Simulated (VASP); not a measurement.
Set up this calculation in VASP 6.6.1, as the native input.

```
Task                   : single point
Functional             : LDA
Potentials or basis    : VASP PAW LDA potentials, release 64 (Co, Al)
Cutoff                 : 520 eV
k mesh                 : 15 × 15 × 15
Occupations            : fermi-dirac, width 0.08 eV
Spin                   : no spin polarisation
Dipole correction      : no
Further INCAR settings : ALGO = Normal; EDIFF = 1e-07; NBANDS = 13
```

The structure of AlCo (rocksalt type) lies in POSCAR:

```
AlCo
1.0
    0.0000000000      2.2426958165      2.2426958165
    2.2426958165      0.0000000000      2.2426958165
    2.2426958165      2.2426958165      0.0000000000
Co Al
1 1
Direct
    0.0000000000      0.0000000000      0.0000000000
    0.5000000000      0.5000000000      0.5000000000
```

The input as run:

INCAR

```
  PREC = Accurate
  ENCUT = 520
  EDIFF = 1E-7
  ISMEAR = -1
  SIGMA = 0.08
  LREAL = False
  LASPH = True
  NELM = 100
  ALGO = Normal
  ISIF = 2
  LWAVE = False
  LCHARG = False
  NBANDS = 13
```

KPOINTS

```
Automatic mesh
0
Gamma
  15 15 15
```

Potentials or basis: VASP PAW LDA potentials, release 64 (Co, Al).

Launch:

```sh
$ cat potpaw_LDA.64/Co/POTCAR potpaw_LDA.64/Al/POTCAR > POTCAR
$ mpirun -np 1 vasp_std > vasp.out
```

Results of the run:

| Item | Value |
| --- | --- |
| Pressure | 24.0 GPa |
| Band gap on the k mesh | zero (bands 6 and 7 overlap by 0.12 eV) |

Caveat: the cell stands under pressure; the run has no spin polarisation.

Wall time 31 s on 1 thread of Intel Xeon 8259CL (shared host), peak memory 0.16 GiB.
